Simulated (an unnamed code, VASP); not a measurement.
BaTiO3: VASP beside the unnamed code

The input INCAR:

```
PREC = Accurate ; ENCUT = 1340
EDIFF = 1E-6 ; ISMEAR = 0
SIGMA = 0.05 ; LREAL = F
LASPH = T ; NELM = 200
ALGO = Normal ; ISIF = 2
LWAVE = F ; LCHARG = F
LMAXMIX = 4 ; LDAU = T
LDAUTYPE = 2 ; LDAUL = -1 2 -1
LDAUU = 0 4 0 ; LDAUJ = 0 0 0
LDAUPRINT = 1 ; GGA = PE
NBANDS = 28 ; GGA_COMPAT = F
```

Contents of KPOINTS:

```
regular mesh
0
Gamma
  6 6 6
```

The input POSCAR:

```
BaTiO3
1.0
    4.0082194557      0.0000000000      0.0000000000
    0.0000000000      2.8732814668      2.8859183815
    0.0000000000     -2.8732814668      2.8859183815
Ba Ti O
1 1 3
Direct
    0.0000000000     -0.0438993364     -0.0438993364
    0.5000000000      0.5197092867      0.5197092867
    0.0000000000      0.4916268346      0.4916268346
    0.5000000000      0.4938075389      0.9829991543
    0.5000000000      0.9829991543      0.4938075389
```

Input for the unnamed code:

```yaml
crystal:
  lattice:
    - [4.0082194746, 0.0, 0.0]
    - [0.0, 2.8732814721, 2.8859183788]
    - [0.0, -2.8732814721, 2.8859183788]
  atoms:
    - { symbol: Ba, position: [0.0, -0.0438993375, -0.0438993375] }
    - { symbol: Ti, position: [0.5, 0.5197092871, 0.5197092871] }
    - { symbol: O, position: [0.0, 0.491626839, 0.491626839] }
    - { symbol: O, position: [0.5, 0.4938075372, 0.9829991522] }
    - { symbol: O, position: [0.5, 0.9829991522, 0.4938075372] }
basis:
  ecutwfc: 420
kpoints:
  mp_grid: { grid: [6, 6, 6] }
hamiltonian:
  xc: pbe
  hubbard: { sites: [{ species: Ti, l: d, u_eff: 4.0 }] }
scf:
  occupations: { method: gaussian, width: 0.05 }
output:
  forces: true
  stress: true
  eigenvalues: true
```

Change from the starting cell: all Ba atoms moved -0.300 Å, as atom 1 along Cartesian [0 0 1].

Alike in both runs: task single point; functional PBE; k mesh 6 × 6 × 6; occupations gaussian, width 0.05 eV; no spin polarisation; Hubbard terms Ti d U = 4.0 eV.

|  | VASP | unnamed code |
| --- | --- | --- |
| version | VASP 6.6.1 | unnamed code |
| potentials or method | VASP PAW PBE potentials, release 64 (Ba_sv, Ti_sv, O_h) | scalar-relativistic, plane waves, PAW |
| plane-wave cutoff (eV) | 1340 | 420 |
| valence electrons in the cell | 40 | 40 |

|  | VASP | unnamed code | unnamed code less VASP |
| --- | --- | --- | --- |
| gap on the k mesh at the Fermi level (eV) | 2.49 | 2.52 | +0.030 |
| least direct gap on the mesh (eV) | 2.91 | 2.91 | +0.003 |
| pressure (GPa) | 5.1 | 1.6 | -3.46 |
| traceless stress, the component that is largest in VASP (GPa) | -2.00 | -2.17 | -0.170 |
| rms of the force components (eV/Å) | 0.644 | 0.521 | -0.1232 |

The programs project onto different local orbitals, so the same U acts differently, and such runs can settle in different states. Atom by atom the forces differ by 0.226 eV/Å (rms over components).

Spin-orbit coupling is off throughout.

Run times:

|  | VASP | unnamed code |
| --- | --- | --- |
| wall time | not given | 18 s |
| run on | 1 core | 1 thread |
| processor | Intel Xeon 6975P-C (Granite Rapids) | Intel Xeon Platinum 8259CL (Skylake/Cascade Lake) |
| launch command | `mpirun -np 1 vasp_std > vasp.out` | `dft run input.yaml --threads 1 --pin off --max-ram 2560MiB --backend cpu --events-out ev --progress --plain --runs-dir out` |

Each time is that of a single run on a host shared with other jobs, which can slow it. A run may also have computed things that aren't shown. The unnamed code was a development build.
